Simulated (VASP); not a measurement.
Here is a VASP 6.6.1 calculation.

File POSCAR:

```
ZrAl3Si3
1.0
    5.2693753981      0.0000000000      0.0000000000
    0.0000000000      5.2693753981      0.0000000000
    0.0000000000      0.0000000000      5.2693753981
Zr Al Si
1 3 3
Direct
    0.0000000000      0.0000000000      0.0000000000
    0.0000000000      0.5000000000      0.5000000000
    0.5000000000      0.0000000000      0.5000000000
    0.5000000000      0.5000000000      0.0000000000
    0.5000000000      0.0000000000      0.0000000000
    0.0000000000      0.5000000000      0.0000000000
    0.0000000000      0.0000000000      0.5000000000
```

INCAR.step1

```
  PREC = Accurate
  ENCUT = 550
  ISMEAR = 1
  SIGMA = 0.1
  LREAL = F
  LASPH = T
  NELM = 120
  NBANDS = 26
  GGA = PE
  ALGO = Normal
  EDIFF = 1E-5
  LWAVE = T
  LCHARG = F
  GGA_COMPAT = F
```

Contents of INCAR.step2:

```
  PREC = Accurate
  ENCUT = 550
  EDIFF = 1E-6
  ISMEAR = 1
  SIGMA = 0.1
  LREAL = F
  LASPH = T
  NELM = 120
  ALGO = Normal
  ISIF = 2
  LWAVE = F
  LCHARG = F
  METAGGA = R2SCAN
  LMIXTAU = T
  NBANDS = 26
  ISTART = 1
  GGA_COMPAT = F
```

KPOINTS

```
Automatic mesh
0
Gamma
  8 8 8
```

Potentials or basis: VASP PAW PBE potentials, release 64 (Zr_sv, Al, Si).

Launch:

```sh
$ cat potpaw_PBE.64/Zr_sv/POTCAR potpaw_PBE.64/Al/POTCAR potpaw_PBE.64/Si/POTCAR > POTCAR
$ cp INCAR.step1 INCAR
$ mpirun -np 1 vasp_std > vasp.out
$ cp INCAR.step2 INCAR
$ mpirun -np 1 vasp_std > vasp.out
```

Problem. Estimate the band gap on the k mesh.

Solution. Zero (an odd number of electrons rules out a gap without spin polarisation).

Problem. Estimate the pressure.

Solution. -0.6 GPa.

Caveat: the PAW data sets were made with another functional, which shifts forces and pressure a little; an odd number of electrons without spin polarisation forces a metal; a magnetic or distorted state may lie lower.

The r2SCAN single point behind this (7 atoms in its input) took 9.1 min (wall time) on one MPI rank of Intel Xeon Platinum 8259CL (Skylake/Cascade Lake). The host was shared with other jobs, which can slow a run.
